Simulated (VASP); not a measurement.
# MnHg (P4/mmm) in VASP: further runs, part 2 of 2

VASP 6.6.1.

**5. Single point, PBE**

This run uses another cell than the first one, of 17.91 Å³/atom.

Contents of INCAR:

```
  PREC = Accurate
  ENCUT = 520
  EDIFF = 1E-6
  ISMEAR = -1
  SIGMA = 0.05
  LREAL = F
  LASPH = T
  NELM = 100
  ALGO = Normal
  ISIF = 2
  LWAVE = F
  LCHARG = F
  GGA = PE
  NBANDS = 20
```

Contents of KPOINTS:

```
Automatic mesh
0
Gamma
  8 8 8
```

Contents of POSCAR:

```
MnHg
1.0
    3.2880000000      0.0000000000      0.0000000000
    0.0000000000      3.2880000000      0.0000000000
    0.0000000000      0.0000000000      3.3130000000
Hg Mn
1 1
Direct
    0.0000000000      0.0000000000      0.0000000000
    0.5000000000      0.5000000000      0.5000000000
```

Potentials or basis: VASP PAW PBE potentials, release 64 (Hg, Mn_pv).

Run with:

```console
cat potpaw_PBE.64/Hg/POTCAR potpaw_PBE.64/Mn_pv/POTCAR > POTCAR
mpirun -np 1 vasp_std > vasp.out
```

OUTCAR:

```text
PREC = Accurate
   ENCUT = 520
   EDIFF = 1E-6
   ISMEAR = -1
   LREAL = F
   LASPH = T
   NELM = 100
   ISIF = 2
   GGA = PE

 ion  position               nearest neighbor table
   1  0.000  0.000  0.000-   2 2.85   2 2.85   2 2.85   2 2.85   2 2.85   2 2.85   2 2.85   2 2.85

   2  0.500  0.500  0.500-   1 2.85   1 2.85   1 2.85   1 2.85   1 2.85   1 2.85   1 2.85   1 2.85

  LATTYP: Found a simple tetragonal cell.
 ALAT       =     3.2880000000
 C/A-ratio  =     1.0076034063

  Lattice vectors:

 A1 = (   3.2880000000,   0.0000000000,   0.0000000000)
 A2 = (   0.0000000000,   3.2880000000,   0.0000000000)
 A3 = (   0.0000000000,   0.0000000000,   3.3130000000)

Analysis of symmetry for initial positions (statically):
=====================================================================
 Subroutine PRICEL returns:
 Original cell was already a primitive cell.

 Routine SETGRP: Setting up the symmetry group for a
 simple tetragonal supercell.

 Subroutine GETGRP returns: Found 16 space group operations
 (whereof 16 operations were pure point group operations)
 out of a pool of 16 trial point group operations.

The static configuration has the point symmetry D_4h.

Analysis of symmetry for dynamics (positions and initial velocities):
=====================================================================
 Subroutine PRICEL returns:
 Original cell was already a primitive cell.

 Routine SETGRP: Setting up the symmetry group for a
 simple tetragonal supercell.

 Subroutine GETGRP returns: Found 16 space group operations
 (whereof 16 operations were pure point group operations)
 out of a pool of 16 trial point group operations.

The dynamic configuration has the point symmetry D_4h.

 Subroutine INISYM returns: Found 16 space group operations
 (whereof 16 operations are pure point group operations),
 and found     1 'primitive' translations

----------------------------------------------------------------------------------------

                                     Primitive cell

  volume of cell :      35.8167

  direct lattice vectors                    reciprocal lattice vectors
     3.288000000  0.000000000  0.000000000     0.304136253  0.000000000  0.000000000
     0.000000000  3.288000000  0.000000000     0.000000000  0.304136253  0.000000000
     0.000000000  0.000000000  3.313000000     0.000000000  0.000000000  0.301841232

  length of vectors
     3.288000000  3.288000000  3.313000000     0.304136253  0.304136253  0.301841232

  position of ions in fractional coordinates (direct lattice)
     0.000000000  0.000000000  0.000000000
     0.500000000  0.500000000  0.500000000

  ion indices of the primitive-cell ions
   primitive index   ion index
                 1           1
                 2           2

----------------------------------------------------------------------------------------

 KPOINTS: Automatic mesh

Automatic generation of k-mesh.
 Grid dimensions read from file:
 generate k-points for:    8    8    8

 Generating k-lattice:

  Cartesian coordinates                     Fractional coordinates (reciprocal lattice)
     0.038017032  0.000000000  0.000000000     0.125000000  0.000000000  0.000000000
     0.000000000  0.038017032  0.000000000     0.000000000  0.125000000  0.000000000
     0.000000000  0.000000000  0.037730154     0.000000000  0.000000000  0.125000000

  Length of vectors
     0.038017032  0.038017032  0.037730154

  Shift w.r.t. Gamma in fractional coordinates (k-lattice)
     0.000000000  0.000000000  0.000000000

 Subroutine IBZKPT returns following result:
 ===========================================

 Found     75 irreducible k-points:

 Following reciprocal coordinates:
            Coordinates               Weight
  0.000000  0.000000  0.000000      1.000000
  0.125000  0.000000  0.000000      4.000000
  0.250000  0.000000  0.000000      4.000000
  0.375000  0.000000  0.000000      4.000000
  0.500000  0.000000  0.000000      2.000000
  0.125000  0.125000  0.000000      4.000000
[... 16 lines left out ...]
  0.375000  0.125000  0.125000     16.000000
  0.500000  0.125000  0.125000      8.000000
 [... further k-points ...]
   k-points           NKPTS =     75   k-points in BZ     NKDIM =     75   number of bands    NBANDS=     20
   number of dos      NEDOS =    301   number of ions     NIONS =      2
   total plane-waves  NPLWV =  16128
   dimension x,y,z NGX =    24 NGY =   24 NGZ =   28
   dimension x,y,z NGXF=    48 NGYF=   48 NGZF=   56
   ions per type =               1   1
   NGX,Y,Z   is equivalent  to a cutoff of  12.13, 12.13, 14.05 a.u.
   NGXF,Y,Z  is equivalent  to a cutoff of  24.27, 24.27, 28.10 a.u.
 SYSTEM =  unknown system
   PREC   = accura    normal or accurate (medium, high low for compatibility)
   ISTART =      0    job   : 0-new  1-cont  2-samecut
   ICHARG =      2    charge: 1-file 2-atom 10-const
   ISPIN  =      1    spin polarized calculation?
   LNONCOLLINEAR =      F non collinear calculations
   LSORBIT =      F    spin-orbit coupling
   LASPH  =      T    aspherical Exc in radial PAW
   ENCUT  =  520.0 eV  38.22 Ry    6.18 a.u.   6.11  6.11  6.16*2*pi/ulx,y,z
   NELM   =    100;   NELMIN=  2; NELMDL= -5     # of ELM steps
   EDIFF  = 0.1E-05   stopping-criterion for ELM
   LREAL  =      F    real-space projection
   EDIFFG = 0.1E-04   stopping-criterion for IOM
   NSW    =      0    number of steps for IOM
   IBRION =     -1    ionic relax: 0-MD 1-quasi-New 2-CG
   NFREE  =      0    steps in history (QN), initial steepest desc. (CG)
   ISIF   =      2    stress and relaxation
   ISYM   =      2    0-nonsym 1-usesym 2-fastsym
   POTIM  = 0.5000    time-step for ionic-motion
   TEBEG  =    0.0;   TEEND  =   0.0 temperature during run
   PSTRESS=    0.0 pullay stress
   NELECT =      25.0000    total number of electrons
   NUPDOWN=      -1.0000    fix difference up-down
   EMIN   =  10.00;   EMAX   =-10.00  energy-range for DOS
   EFERMI =   0.00;   METHOD = LEGACY
   ISMEAR =    -1;   SIGMA  =   0.05  broadening in eV -4-tet -1-fermi 0-gaus
   EFERMI_NEDOS =   21; number of points for ismear=-14 and -15
   IALGO  =     38    algorithm
   IMIX   =      4    mixing-type and parameters
     AMIX     =   0.40;   BMIX     =  1.00
     AMIX_MAG =   1.60;   BMIX_MAG =  1.00
  volume/ion in A,a.u.               =      17.91       120.85
  Fermi-wavevector in a.u.,A,eV,Ry     =   1.452200  2.744260 28.693127  2.108885
  Thomas-Fermi vector in A             =   2.569610
   LORBIT       =      0    0 simple, 1 ext, 2 COOP (PROOUT), +10 PAW based schemes
   GGA     = PE    functional components
   LHFCALC =     F    Hartree Fock is set to
   AEXX    =    0.0000 exact exchange contribution
   IVDW    =     0    specifies the selected vdW correction
   LEPSILON=     F    determine dielectric tensor
   LRPA    =     F    only Hartree local field effects (RPA)
 non-spin polarized calculation
  energy-cutoff  :      520.00
  volume of cell :       35.82
 maximum number of plane-waves:       984
   NGX = 13   NGY = 13   NGZ = 13

 number of electron      25.0000001 magnetization

 Free energy of the ion-electron system (eV)
  ---------------------------------------------------
  ext. energy  EPLUGINS =         0.00000000
  ---------------------------------------------------
  free energy    TOTEN  =        -7.10160292 eV

  energy without entropy =       -7.05989842  energy(sigma->0) =       -7.08075067

 E-fermi :   4.9105     XC(G=0): -11.8234

 val. band max:        4.9080025899   @ k =   0.1250   0.0000   0.1250
 cond. band min:       4.9662757924   @ k =   0.2500   0.2500   0.1250
 fundamental gap:      0.0582732025
 Fermi energy:         4.9105163852

 k-point     1 :       0.0000    0.0000    0.0000
  band No.  band energies     occupation
      1     -42.7362      2.00000
      2     -42.7352      2.00000
      3     -42.7352      2.00000
      4      -4.0315      2.00000
      5      -2.8685      2.00000
      6      -2.8544      2.00000
[... 12 lines left out ...]
     19      17.2608      0.00000
     20      17.3826      0.00000
[... 507 lines left out ...]
 k-point    24 :       0.5000    0.1250    0.1250
  band No.  band energies     occupation
      1     -42.7544      2.00000
      2     -42.7373      2.00000
      3     -42.7365      2.00000
      4      -2.4525      2.00000
      5      -2.4151      2.00000
      6      -2.3047      2.00000
[... 12 lines left out ...]
     19      14.9628      0.00000
     20      20.1106      0.00000

 [... further k-points ...]

------------------------ aborting loop because EDIFF is reached ----------------------------------------

  FORCE on cell =-STRESS in cart. coord.  units (eV):
  Direction    XX          YY          ZZ          XY          YZ          ZX
  --------------------------------------------------------------------------------------
  -------------------------------------------------------------------------------------
  Total       -2.9776231     -2.9776231     -2.9915888      0.0000000      0.0000000      0.0000000
  in kB     -133.1972491   -133.1972491   -133.8219718      0.0000000      0.0000000      0.0000000
  external PRESSURE =    -133.4054900 kB  Pullay stress =       0.0000000 kB

 VOLUME and BASIS-vectors are now :
 -----------------------------------------------------------------------------
  energy-cutoff  :      520.00
  volume of cell :       35.82
      direct lattice vectors                 reciprocal lattice vectors
     3.288000000  0.000000000  0.000000000     0.304136253  0.000000000  0.000000000
     0.000000000  3.288000000  0.000000000     0.000000000  0.304136253  0.000000000
     0.000000000  0.000000000  3.313000000     0.000000000  0.000000000  0.301841232

 POSITION                                       TOTAL-FORCE (eV/Angst)
 -----------------------------------------------------------------------------------
      0.00000      0.00000      0.00000         0.000000      0.000000      0.000000
      1.64400      1.64400      1.65650         0.000000      0.000000      0.000000
 -----------------------------------------------------------------------------------
    total drift:                                0.000000      0.000000     -0.000000

  FREE ENERGIE OF THE ION-ELECTRON SYSTEM (eV)
  ---------------------------------------------------
  free  energy   TOTEN  =        -7.1016029212 eV

  energy  without entropy=       -7.0598984223  energy(sigma->0) =       -7.08075067
```

It took 61 s on 1 thread of Oxide Virtual Turin-like, shared host; peak memory 0.15 GiB.

What came out:

```
Free energy            : -7.1016 eV
Pressure               : -13.3 GPa
Band gap on the k mesh : zero (an odd number of electrons rules out a gap without spin polarisation)
```

Caveat: the cell stands under tension; spin-orbit coupling is left out, which moves the levels of the heavy elements; the run has no spin polarisation. Spin polarisation is off, so any magnetic state and its effect on volume and gap are missing.

**6. Single point, PBE, collinear spin, ferromagnetic start**

This run uses another cell than the first one, of 17.91 Å³/atom.

Contents of INCAR:

```
SYSTEM = MnHg
  PREC = Accurate
  ENCUT = 520
  EDIFF = 1E-6
  ISMEAR = -1
  SIGMA = 0.05
  LREAL = .FALSE.
  LASPH = .TRUE.
  NELM = 150
  ALGO = Normal
  ISIF = 2
  LWAVE = .FALSE.
  LCHARG = .FALSE.
  ISPIN = 2
  MAGMOM = 0 4
  LORBIT = 11
  LMAXMIX = 4
  GGA = PE
  NBANDS = 24
```

Contents of KPOINTS:

```
Automatic mesh
0
G
  8 8 8
  0 0 0
```

POSCAR is that of step 5.

Potentials or basis: VASP PAW PBE potentials, release 64 (Hg, Mn_pv).

Run with:

```console
cat potpaw_PBE.64/Hg/POTCAR potpaw_PBE.64/Mn_pv/POTCAR > POTCAR
mpirun -np 1 vasp_std > vasp.out
```

Wall time 2.2 min (1 thread of Oxide Virtual Turin-like, shared host); peak memory 0.19 GiB.

Results (log left out):

```
Free energy                                           : -8.4906 eV
Pressure                                              : 2.5 GPa
Net moment                                            : 3.88 μB per cell
Site moments                                          : Hg -0.06; Mn +3.80 μB
Valence electrons inside the program's atomic spheres : Hg 10.61; Mn 11.42
```

Levels at points of the mesh, in eV from the Fermi level:
Spin up:
```csv
k point,band 12,band 13,band 14,band 15,band 16,band 17,band 18,band 19
"(0.00, 0.00, 0.00)",-2.01,-2.01,-2.01,4.82,5.04,5.04,8.83,11.27
"(0.50, 0.00, 0.00)",-2.75,-2.73,-2.24,-1.51,10.11,10.31,10.73,11.25
"(0.50, 0.50, 0.00)",-2.03,-1.97,-1.65,-1.65,0.77,3.07,11.81,11.81
"(0.00, 0.00, 0.50)",-2.72,-2.72,-2.23,-1.57,10.24,10.24,10.83,11.38
"(0.50, 0.00, 0.50)",-2.02,-1.99,-1.70,-1.68,0.73,2.99,11.94,11.96
"(0.50, 0.50, 0.50)",-1.97,-1.95,0.55,4.20,4.20,4.26,4.63,4.92
```
Spin down:
```csv
k point,band 8,band 9,band 10,band 11,band 12,band 13,band 14,band 15
"(0.00, 0.00, 0.00)",-7.08,-7.06,0.33,0.36,1.50,1.50,1.51,5.18
"(0.50, 0.00, 0.00)",-6.97,-4.95,-4.48,-0.03,0.39,0.44,1.30,2.10
"(0.50, 0.50, 0.00)",-6.49,-3.45,-1.41,-1.41,0.55,1.32,1.32,1.94
"(0.00, 0.00, 0.50)",-6.96,-5.04,-4.52,-0.04,0.44,0.44,1.32,2.05
"(0.50, 0.00, 0.50)",-6.51,-3.51,-1.45,-1.44,0.51,1.33,1.34,1.92
"(0.50, 0.50, 0.50)",-6.46,-1.61,-1.61,-1.61,0.42,1.96,1.97,5.66
```

Caveat: spin-orbit coupling is left out, which moves the levels of the heavy elements.

**7. Single point, PBE, collinear spin, ferromagnetic start**

This run uses another cell than the first one, of 17.91 Å³/atom.

Contents of INCAR:

```
SYSTEM = MnHg
ALGO = Fast ; EDIFF = 1E-6
ENCUT = 520 ; GGA = PE
ISIF = 2 ; ISMEAR = -1
ISPIN = 2 ; LASPH = .TRUE.
LCHARG = .TRUE. ; LELF = .TRUE.
LMAXMIX = 4 ; LORBIT = 11
LREAL = .FALSE. ; LVHAR = .TRUE.
LWAVE = .FALSE. ; MAGMOM = 0 0.28
NBANDS = 24 ; NELM = 150
PREC = Accurate ; SIGMA = 0.05
```

Contents of KPOINTS:

```
k-points
0
G
  8 8 8
  0 0 0
```

POSCAR is that of step 6.

Run with:

```console
cat potpaw_PBE.64/Hg/POTCAR potpaw_PBE.64/Mn_pv/POTCAR > POTCAR
mpirun -np 1 vasp_std > vasp.out
```

Wall time 3.9 min (1 thread of Oxide Virtual Turin-like, shared host); peak memory 0.19 GiB.

The run converged. Its results:

| Item | Value |
| --- | --- |
| Free energy | -8.4906 eV |
| Pressure | 2.5 GPa |
| Net moment | 3.88 μB per cell |
| Site moments | Hg -0.06; Mn +3.80 μB |
| Valence electrons inside the program's atomic spheres | Hg 10.61; Mn 11.42 |

Levels at points of the mesh, in eV from the Fermi level:
Spin up:
| k point | band 11 | band 12 | band 13 | band 14 | band 15 | band 16 | band 17 | band 18 | band 19 | band 20 |
| --- | --- | --- | --- | --- | --- | --- | --- | --- | --- | --- |
| (0.00, 0.00, 0.00) | -2.91 | -2.01 | -2.01 | -2.01 | 4.82 | 5.04 | 5.04 | 8.83 | 11.27 | 11.39 |
| (0.50, 0.00, 0.00) | -3.29 | -2.75 | -2.73 | -2.24 | -1.51 | 10.11 | 10.31 | 10.73 | 11.25 | 11.45 |
| (0.50, 0.50, 0.00) | -2.03 | -2.03 | -1.97 | -1.65 | -1.65 | 0.77 | 3.06 | 11.81 | 11.81 | 12.08 |
| (0.00, 0.00, 0.50) | -3.30 | -2.72 | -2.72 | -2.23 | -1.57 | 10.24 | 10.24 | 10.83 | 11.38 | 11.38 |
| (0.50, 0.00, 0.50) | -2.03 | -2.02 | -1.99 | -1.70 | -1.68 | 0.73 | 2.99 | 11.94 | 11.96 | 12.25 |
| (0.50, 0.50, 0.50) | -3.72 | -1.97 | -1.95 | 0.55 | 4.20 | 4.20 | 4.26 | 4.63 | 4.92 | 4.92 |
Spin down:
```tsv
k point	band 8	band 9	band 10	band 11	band 12	band 13	band 14	band 15
(0.00, 0.00, 0.00)	-7.08	-7.06	0.33	0.36	1.50	1.50	1.51	5.18
(0.50, 0.00, 0.00)	-6.97	-4.95	-4.48	-0.03	0.39	0.44	1.30	2.10
(0.50, 0.50, 0.00)	-6.49	-3.45	-1.41	-1.41	0.55	1.32	1.32	1.94
(0.00, 0.00, 0.50)	-6.96	-5.04	-4.52	-0.04	0.44	0.44	1.32	2.05
(0.50, 0.00, 0.50)	-6.51	-3.51	-1.45	-1.44	0.51	1.33	1.34	1.92
(0.50, 0.50, 0.50)	-6.46	-1.61	-1.61	-1.61	0.42	1.96	1.97	5.66
```

Caveat: spin-orbit coupling is left out, which moves the levels of the heavy elements.

**8. Overview**

| spin | cell | k mesh | gap on the mesh (eV) | pressure (GPa) | moment (μB) |
| --- | --- | --- | --- | --- | --- |
| collinear, ferromagnetic start | a = 3.321, b = 3.321, c = 3.313 Å, 2 atoms | 7 × 7 × 7 | none | 0.6 | 3.92 |
| collinear, ferromagnetic start | a = 3.354, b = 3.354, c = 3.313 Å, 2 atoms | 7 × 7 × 7 | none | -1.1 | 3.92 |
| collinear, ferromagnetic start | a = 3.420, b = 3.420, c = 3.313 Å, 2 atoms | 7 × 7 × 7 | none | -3.7 | 3.97 |
| off | a = 3.288, b = 3.288, c = 3.313 Å, 2 atoms | 8 × 8 × 8 | none | -13.3 | - |
| collinear, ferromagnetic start | a = 3.288, b = 3.288, c = 3.313 Å, 2 atoms | 8 × 8 × 8 | none | 2.5 | 3.88 |

Alike in all rows: task single point; level PBE; potentials or basis VASP PAW PBE potentials, release 64 (Hg, Mn_pv); cutoff (eV) 520; smearing fermi-dirac 0.05 eV.

Caveats: spin-orbit coupling is left out, which moves the levels of the heavy elements; the cell stands under tension (at least some runs).

Absolute energies hang on the potentials; compare differences alone.

The gap in the log of VASP goes by the Fermi energy; the results here count the filled bands.